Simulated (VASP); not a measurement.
# ZnO (zincite) (P3m1) in VASP: single point with PBE

Aim: the single point of ZnO (zincite) with PBE.

Program: VASP 6.6.1. These are calculated values, not measurements. Logs are shortened: lines on timing, memory, paths and dates and some standing lists are left out, and cuts for length are marked.

### 1 The cell of the first run

Symmetry: P3m1, No. 156, trigonal system. The conventional cell has a = 3.249 Å, b = 3.249 Å, c = 5.206 Å, α = 90.00°, β = 90.00°, γ = 120.00°. Within 2.5 Å of Zn (site symmetry 3m) lie 4 O at 1.90 to 1.97 Å. Zn (site symmetry 3m) has 4 O at 1.98 to 2.29 Å within 2.6 Å. Within 2.5 Å of O (site symmetry 3m) lie 4 Zn at 1.90 to 2.29 Å. Within 2.6 Å of O (site symmetry 3m) lie 4 Zn at 1.97 to 1.98 Å.

### 2 Single point, PBE

Input file INCAR:

```
PREC = Accurate
ENCUT = 600
EDIFF = 1E-6
ISMEAR = 0
SIGMA = 0.01
LREAL = F
LASPH = T
NELM = 120
ALGO = Normal
ISIF = 2
LWAVE = F
LCHARG = T
GGA = PE
LELF = T
LVHAR = T
NBANDS = 26
GGA_COMPAT = F
```

Input file KPOINTS:

```
Automatic mesh
0
Gamma
  5 5 3
```

Input file POSCAR:

```
ZnO
1.0
    3.2493080000      0.0000000000      0.0000000000
   -1.6246540000      2.8139832700      0.0000000000
    0.0000000000      0.0000000000      5.2057090000
Zn O
2 2
Direct
    0.3333333333      0.6666666667      0.5000000000
    0.6666666667      0.3333333333      0.0000000000
    0.6666666667      0.3333333333      0.4390100000
    0.3333333333      0.6666666667      0.8790100000
```

Potentials or basis: VASP PAW PBE potentials, release 64 (Zn, O).

Started as:

```
$ cat potpaw_PBE.64/Zn/POTCAR potpaw_PBE.64/O/POTCAR > POTCAR
$ mpirun -np 1 vasp_std > vasp.out
```

OUTCAR:

```text
PREC = Accurate
   ENCUT = 600
   EDIFF = 1E-6
   ISMEAR = 0
   LREAL = F
   LASPH = T
   NELM = 120
   ISIF = 2
   GGA = PE

 ion  position               nearest neighbor table
   1  0.333  0.667  0.500-   3 1.90   3 1.90   3 1.90   4 1.97
   2  0.667  0.333  0.000-   4 1.98   4 1.98   4 1.98   3 2.29
   3  0.667  0.333  0.439-   1 1.90   1 1.90   1 1.90   2 2.29
   4  0.333  0.667  0.879-   1 1.97   2 1.98   2 1.98   2 1.98

  LATTYP: Found a hexagonal cell.
 ALAT       =     3.2493080000
 C/A-ratio  =     1.6020977390

  Lattice vectors:

 A1 = (   3.2493080000,   0.0000000000,   0.0000000000)
 A2 = (  -1.6246540000,   2.8139832700,   0.0000000000)
 A3 = (   0.0000000000,   0.0000000000,   5.2057090000)

Analysis of symmetry for initial positions (statically):
=====================================================================
 Subroutine PRICEL returns:
 Original cell was already a primitive cell.

 Routine SETGRP: Setting up the symmetry group for a
 hexagonal supercell.

 Subroutine GETGRP returns: Found  6 space group operations
 (whereof  6 operations were pure point group operations)
 out of a pool of 24 trial point group operations.

The static configuration has the point symmetry C_3v.

Analysis of symmetry for dynamics (positions and initial velocities):
=====================================================================
 Subroutine PRICEL returns:
 Original cell was already a primitive cell.

 Routine SETGRP: Setting up the symmetry group for a
 hexagonal supercell.

 Subroutine GETGRP returns: Found  6 space group operations
 (whereof  6 operations were pure point group operations)
 out of a pool of 24 trial point group operations.

The dynamic configuration has the point symmetry C_3v.

 Subroutine INISYM returns: Found  6 space group operations
 (whereof  6 operations are pure point group operations),
 and found     1 'primitive' translations

----------------------------------------------------------------------------------------

                                     Primitive cell

  volume of cell :      47.5984

[... 73 lines left out ...]
   ISPIN  =      1    spin polarized calculation?
   LNONCOLLINEAR =      F non collinear calculations
   LSORBIT =      F    spin-orbit coupling
   LASPH  =      T    aspherical Exc in radial PAW
   ENCUT  =  600.0 eV  44.10 Ry    6.64 a.u.   6.49  6.49 10.40*2*pi/ulx,y,z
   NELM   =    120;   NELMIN=  2; NELMDL= -5     # of ELM steps
   EDIFF  = 0.1E-05   stopping-criterion for ELM
   LREAL  =      F    real-space projection
   EDIFFG = 0.1E-04   stopping-criterion for IOM
   NSW    =      0    number of steps for IOM
   IBRION =     -1    ionic relax: 0-MD 1-quasi-New 2-CG
   NFREE  =      0    steps in history (QN), initial steepest desc. (CG)
   ISIF   =      2    stress and relaxation
   ISYM   =      2    0-nonsym 1-usesym 2-fastsym
   POTIM  = 0.5000    time-step for ionic-motion
   TEBEG  =    0.0;   TEEND  =   0.0 temperature during run
   PSTRESS=    0.0 pullay stress
   NELECT =      36.0000    total number of electrons
   NUPDOWN=      -1.0000    fix difference up-down
   EMIN   =  10.00;   EMAX   =-10.00  energy-range for DOS
   EFERMI =   0.00;   METHOD = LEGACY
   ISMEAR =     0;   SIGMA  =   0.01  broadening in eV -4-tet -1-fermi 0-gaus
   EFERMI_NEDOS =   21; number of points for ismear=-14 and -15
   IALGO  =     38    algorithm
   IMIX   =      4    mixing-type and parameters
     AMIX     =   0.40;   BMIX     =  1.00
     AMIX_MAG =   1.60;   BMIX_MAG =  1.00
  volume/ion in A,a.u.               =      11.90        80.30
  Fermi-wavevector in a.u.,A,eV,Ry     =   1.491574  2.818667 30.270160  2.224794
  Thomas-Fermi vector in A             =   2.604212
   LORBIT       =      0    0 simple, 1 ext, 2 COOP (PROOUT), +10 PAW based schemes
   GGA     = PE    functional components
   LHFCALC =     F    Hartree Fock is set to
   AEXX    =    0.0000 exact exchange contribution
   IVDW    =     0    specifies the selected vdW correction
   LEPSILON=     F    determine dielectric tensor
   LRPA    =     F    only Hartree local field effects (RPA)
 non-spin polarized calculation
 Gauss-broadening in eV      SIGMA  =   0.01
  energy-cutoff  :      600.00
  volume of cell :       47.60
 maximum number of plane-waves:      1605
 NGX is ok and might be reduce to    28
   NGX = 13   NGY = 13   NGZ = 21

 number of electron      36.0000007 magnetization

 Free energy of the ion-electron system (eV)
  ---------------------------------------------------
  ext. energy  EPLUGINS =         0.00000000
  ---------------------------------------------------
  free energy    TOTEN  =       -17.44928321 eV

  energy without entropy =      -17.44928321  energy(sigma->0) =      -17.44928321

 E-fermi :   1.4285     XC(G=0): -10.9132

 val. band max:        1.3824706007   @ k =   0.0000   0.0000   0.0000
 cond. band min:       1.9693319930   @ k =   0.0000   0.0000   0.0000
 fundamental gap:      0.5868613923
 Fermi energy:         1.4284940827

 k-point     1 :       0.0000    0.0000    0.0000
  band No.  band energies     occupation
      1     -16.9325      2.00000
      2     -16.1458      2.00000
      3      -4.6416      2.00000
      4      -4.6416      2.00000
      5      -4.5825      2.00000
      6      -4.5651      2.00000
[... 337 lines left out ...]
     25      14.8491      0.00000
     26      15.8593      0.00000

------------------------ aborting loop because EDIFF is reached ----------------------------------------

  FORCE on cell =-STRESS in cart. coord.  units (eV):
  Direction    XX          YY          ZZ          XY          YZ          ZX
  --------------------------------------------------------------------------------------
  -------------------------------------------------------------------------------------
  Total        3.1500225      3.1500225      0.9575697     -0.0000000      0.0000000      0.0000000
  in kB      106.0307810    106.0307808     32.2321081     -0.0000000      0.0000000      0.0000000
  external PRESSURE =      81.4312233 kB  Pullay stress =       0.0000000 kB

 VOLUME and BASIS-vectors are now :
 -----------------------------------------------------------------------------
  energy-cutoff  :      600.00
  volume of cell :       47.60
      direct lattice vectors                 reciprocal lattice vectors
     3.249308000  0.000000000  0.000000000     0.307757836  0.177684070  0.000000000
    -1.624654000  2.813983270  0.000000000     0.000000000  0.355368140  0.000000000
     0.000000000  0.000000000  5.205709000     0.000000000  0.000000000  0.192096792

 POSITION                                       TOTAL-FORCE (eV/Angst)
 -----------------------------------------------------------------------------------
     -0.00000      1.87599      2.60285        -0.000000     -0.000000      0.081450
      1.62465      0.93799      0.00000         0.000000     -0.000000      0.312134
      1.62465      0.93799      2.28536        -0.000000      0.000000     -1.936969
     -0.00000      1.87599      4.57587        -0.000000     -0.000000      1.543385
 -----------------------------------------------------------------------------------
    total drift:                                0.000000      0.000001     -0.000862

  FREE ENERGIE OF THE ION-ELECTRON SYSTEM (eV)
  ---------------------------------------------------
  free  energy   TOTEN  =       -17.4492832073 eV

  energy  without entropy=      -17.4492832073  energy(sigma->0) =      -17.44928321
```

OSZICAR:

```text
N       E                     dE             d eps       ncg     rms          rms(c)
DAV:   1     0.320689433969E+03    0.32069E+03   -0.19952E+04   632   0.224E+03
DAV:   2     0.157430189856E+02   -0.30495E+03   -0.28701E+03   632   0.448E+02
DAV:   3    -0.199983233579E+02   -0.35741E+02   -0.35153E+02   702   0.150E+02
DAV:   4    -0.208374950897E+02   -0.83917E+00   -0.83659E+00   684   0.233E+01
DAV:   5    -0.208417344568E+02   -0.42394E-02   -0.42391E-02   658   0.176E+00    0.155E+01
DAV:   6    -0.172621598833E+02    0.35796E+01   -0.70040E+00  1018   0.669E+01    0.932E+00
DAV:   7    -0.174900682937E+02   -0.22791E+00   -0.31399E+00   638   0.175E+01    0.570E+00
DAV:   8    -0.175080059994E+02   -0.17938E-01   -0.57600E-01   924   0.108E+01    0.170E+00
DAV:   9    -0.174463864971E+02    0.61620E-01   -0.13862E-01   928   0.809E+00    0.298E-01
DAV:  10    -0.174489583994E+02   -0.25719E-02   -0.35594E-02   634   0.150E+00    0.805E-02
DAV:  11    -0.174492178169E+02   -0.25942E-03   -0.64144E-04   684   0.403E-01    0.357E-02
DAV:  12    -0.174492713875E+02   -0.53571E-04   -0.80954E-05   726   0.342E-01    0.206E-02
DAV:  13    -0.174492810091E+02   -0.96217E-05   -0.24869E-05   662   0.745E-02    0.161E-02
DAV:  14    -0.174492834280E+02   -0.24189E-05   -0.11786E-05   690   0.489E-02    0.614E-03
DAV:  15    -0.174492832073E+02    0.22073E-06   -0.27458E-06   610   0.316E-02
   1 F= -.17449283E+02 E0= -.17449283E+02  d E =-.951229E-13
```

Run time: 20 s. Hardware: 1 thread of Intel Xeon Platinum 8488C (Sapphire Rapids), shared host; peak memory 0.17 GiB.

Results:

| Quantity | Value |
| --- | --- |
| Free energy | -17.4493 eV |
| Pressure | 8.1 GPa |
| Largest force | 1.937 eV/Å |
| Band gap on the k mesh | 0.59 eV, direct |

Forces on the atoms (eV/Å):
```
Zn   0.000  0.000  0.081
Zn   0.000  0.000  0.312
O    0.000  0.000 -1.937
O    0.000  0.000  1.543
```

Levels at points of the mesh, in eV from the valence-band top:
```
           k point  band 14  band 15  band 16  band 17  band 18  band 19  band 20  band 21  band 22  band 23
(0.00, 0.00, 0.00)    -0.82    -0.82    -0.57     0.00     0.00     0.59     5.00     7.94    12.61    12.61
```

Caveat: the k points lie up to 0.45 Å⁻¹ apart; forces of over 1 eV/Å act on the atoms, so gaps and moduli don't describe the material at rest. As with any semilocal functional, this PBE gap is likely too small.
